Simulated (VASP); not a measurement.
The system is ZrTiS3.

```
Zr Ti S
1.0
     4.26700    0.00000    0.00000
     0.00000    4.26700    0.00000
     0.00000    0.00000    5.24419
Zr Ti S
1 1 3
Direct
  0.50000 0.50000 0.57080
  0.00000 0.00000 0.00000
  0.50000 0.00000 0.88060
  0.00000 0.50000 0.88060
  0.00000 0.00000 0.35800
```

The cell was generated, and may not be a known phase.

```yaml
Program: VASP 6.6.1
Task: relaxation of cell and atoms
Functional: PBE
Potentials_or_basis: VASP PAW PBE potentials, release 64 (Zr_sv, Ti_sv, S)
Cutoff: 500 eV
k_mesh: 4 × 4 × 4
Occupations: gaussian, width 0.1 eV
Spin: collinear spin
Starting_moments: "[0.0, 1.0, 0.0, 0.0, 0.0] μB"
```

At the start: pressure 20.5 GPa; volume 19.10 Å³/atom.

Where does the relaxation end?

Over 35 steps the energy falls by 505.6 meV/atom and the volume is 22.08 Å³/atom (+15.6 %); space group P4mm (No. 99, to 0.1 Å) before and after; moment 1.88 μB per cell.

Step by step:
```
step  energy change (eV)  largest force (eV/Å)  pressure (GPa)  volume (Å³)
   1              0.0000               10.6341           20.46        95.48
   2             -0.6810                2.1998           -7.63       132.98
   3             -0.9371                2.0934           -6.79       127.65
   4             -1.2006                1.9842           -5.72       122.74
   5             -1.8542                1.6535            0.45       108.58
   6             -1.8027                1.5195            5.58       102.67
   7             -1.8782                1.6093            1.86       106.71
   8             -1.8796                1.5969            2.33       106.12
   9             -2.2458                1.2656           -1.89       111.77
  10             -2.2852                1.0902           -3.31       114.58
  11             -2.3674                0.3207            1.59       109.40
  12             -2.3770                0.2237            0.29       110.62
  13             -2.3881                0.1745            0.31       110.93
  14             -2.3891                0.3042            0.33       111.07
  15             -2.3990                0.3362            0.05       111.98
  16             -2.4214                0.3874           -0.76       114.72
  17             -2.4162                0.1504           -2.14       120.11
  18             -2.4299                0.3170           -1.23       116.62
  19             -2.4359                0.2721           -1.04       116.59
  20             -2.4471                0.3174           -0.47       116.50
  21             -2.4288                0.8292            0.70       116.23
  22             -2.4478                0.3691           -0.24       116.46
  23             -2.4535                0.3779           -0.20       116.26
  24             -2.4673                0.3990           -0.07       115.63
  25             -2.4790                0.4272            0.21       114.30
  26             -2.4886                0.3249           -0.06       114.20
  27             -2.5030                0.3102           -0.76       113.89
  28             -2.5132                0.3025           -0.26       112.66
  29             -2.5200                0.2735            0.68       110.48
  30             -2.5262                0.0950            0.24       110.34
  31             -2.5266                0.0506            0.09       110.29
  32             -2.5271                0.0419           -0.01       110.45
  33             -2.5273                0.0648           -0.10       110.60
  34             -2.5276                0.0434           -0.01       110.51
  35             -2.5278                0.0334            0.10       110.40
```

Final structure:
```cif
data_structure
_symmetry_space_group_name_H-M 'P 1'
_symmetry_Int_Tables_number 1
_cell_length_a 4.2890
_cell_length_b 4.2890
_cell_length_c 6.0016
_cell_angle_alpha 90.000
_cell_angle_beta 90.000
_cell_angle_gamma 90.000
_cell_volume 110.40
loop_
_atom_site_label
_atom_site_type_symbol
_atom_site_fract_x
_atom_site_fract_y
_atom_site_fract_z
_atom_site_occupancy
Zr1 Zr 0.50000 0.50000 0.59423 1
Ti1 Ti 0.00000 0.00000 0.01891 1
S1 S 0.50000 0.00000 0.83643 1
S2 S 0.00000 0.50000 0.83643 1
S3 S 0.00000 0.00000 0.40400 1
```

Caveat: the k points lie up to 0.37 Å⁻¹ apart in the final cell; the volume moved by over 15 % at a fixed basis, so the end points are rough.

Cost: the PBE cell relaxation behind this (5 atoms in its input) took 53 min of wall time on one MPI rank of virtual AMD Turin. The command was `mpirun -np 1 vasp_std > vasp.out`. The host was shared with other jobs, which can slow a run.
